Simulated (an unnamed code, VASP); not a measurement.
**One calculation of Fe3Co2, two programs**

```
Fe Co
1.0
     2.47983    0.00000    0.00000
    -1.23992    2.14760    0.00000
     0.00000    0.00000   20.69841
Fe Co
6 4
Direct
  0.33333 0.66667 0.24385
  0.33333 0.66667 0.65132
  0.33333 0.66667 0.85222
  0.66667 0.33333 0.14778
  0.66667 0.33333 0.34868
  0.66667 0.33333 0.75615
  0.33333 0.66667 0.04937
  0.33333 0.66667 0.45133
  0.66667 0.33333 0.54867
  0.66667 0.33333 0.95063
```

Alike in both runs: functional PBE; k mesh 6 × 6 × 1; occupations gaussian, width 0.1 eV; collinear spin.

The unnamed code relaxed the structure, and its values are those at the end. VASP's run is a single point on that final structure, the one shown.

```csv
,VASP,unnamed code
version,VASP 6.6.1,unnamed code
potentials or method,"VASP PAW PBE potentials, release 64 (Fe, Co)","scalar-relativistic, plane waves, PAW"
plane-wave cutoff (eV),520,420
valence electrons in the cell,84,164
```

VASP gave:

- gap on the k mesh at the Fermi level (eV): none
- pressure (GPa): 0.0
- rms of the force components (eV/Å): 0.020
- net moment per atom (μB): 0.53
- size of the moment on the site where the two differ most (μB): 1.65

Problem. Which values does the unnamed code return?

Solution. gap on the k mesh at the Fermi level (eV): none; pressure (GPa): 0.0; rms of the force components (eV/Å): 0.010; net moment per atom (μB): 0.51; size of the moment on the site where the two differ most (μB): 1.72.

Site moments also hang on the region over which each program counts them. A gap of «none» marks a metal or a gap that the smearing closes. With one functional, cell and mesh, what is left measures potentials, basis and numerics. VASP's potentials hold 84 valence electrons a cell and the unnamed code's 164, so a difference there can come from the potentials and not from the codes.

The k mesh is coarse, so the values compare programs but aren't converged.

How long it took:

|  | unnamed code | VASP |
| --- | --- | --- |
| wall time | 51 s | not given |
| run on | 1 thread | 1 core |
| processor | Intel Xeon 6975P-C (Granite Rapids) | Intel Xeon 6975P-C (Granite Rapids) |
| launch command | `dft run input.yaml --threads 1 --pin off --max-ram 2560MiB --backend cpu --events-out ev --progress --plain --runs-dir out` | `mpirun -np 1 vasp_std > vasp.out` |

Each run was timed once on a shared host, so it is rough. The unnamed code's time covers its whole relaxation, of 5 steps. The unnamed code was a development build. These times show the scale of the cost.
